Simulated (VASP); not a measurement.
Set up this calculation in VASP 6.6.1, as the native input.

```yaml
Task: single point
Functional: PBEsol
Potentials_or_basis: VASP PAW PBE potentials, release 64 (Hg, H)
Cutoff: 520 eV
k_mesh: 6 × 6 × 6
Occupations: fermi-dirac, width 0.05 eV
Spin: no spin polarisation
Dipole_correction: no
Further_INCAR_settings: ALGO = Normal; EDIFF = 1e-06; NBANDS = 23
```

The structure of HgH2 lies in POSCAR:

```
HgH2
1.0
   -1.3931349908      0.9351417858      5.8593307387
    2.2580306022     -2.6838185930      6.6844937043
    1.4177025507      2.7058682410     -6.4111774420
Hg H
2 4
Direct
    0.6350131056      0.1410020750      0.2757847657
    0.1308733854      0.0876494097      0.2212082244
    0.6419421134      0.0893785220      0.7228704222
    0.6475636327      0.6431766001     -0.2221121275
    0.1239359011      0.1392682113     -0.2258831802
    1.1183363823      0.5854731879      0.7191233454
```

These files were run (other wordings do the same):

INCAR

```
PREC     = Accurate       # precision mode
ENCUT    = 520            # plane-wave cutoff, eV
EDIFF    = 1E-6           # SCF threshold, eV
ISMEAR   = -1             # smearing method
SIGMA    = 0.05           # smearing width, eV
LREAL    = False          # projectors in reciprocal space
LASPH    = True           # aspherical terms in the spheres
NELM     = 80             # most SCF steps
ALGO     = Normal         # electronic algorithm
ISIF     = 2              # what is computed and relaxed
LWAVE    = False          # write WAVECAR
LCHARG   = False          # write CHGCAR
GGA      = PS             # functional
NBANDS   = 23             # bands
```

KPOINTS

```
regular mesh
0
Gamma
  6 6 6
```

Potentials or basis: VASP PAW PBE potentials, release 64 (Hg, H).

Launch:

```bash
$ cat potpaw_PBE.64/Hg/POTCAR potpaw_PBE.64/H/POTCAR > POTCAR
$ mpirun -np 1 vasp_std > vasp.out
```

Results of the run:

```
Pressure               : 0.4 GPa
Largest force          : 0.005 eV/Å
Band gap on the k mesh : zero (bands 14 and 15 overlap by 6.70 eV)
```

Caveat: the PAW data sets were made with another functional, which shifts forces and pressure a little; spin-orbit coupling is left out, which moves the levels of the heavy elements.

It took 12 min on 1 thread of Oxide Virtual Turin-like Processor (shared host), peak memory 0.42 GiB.
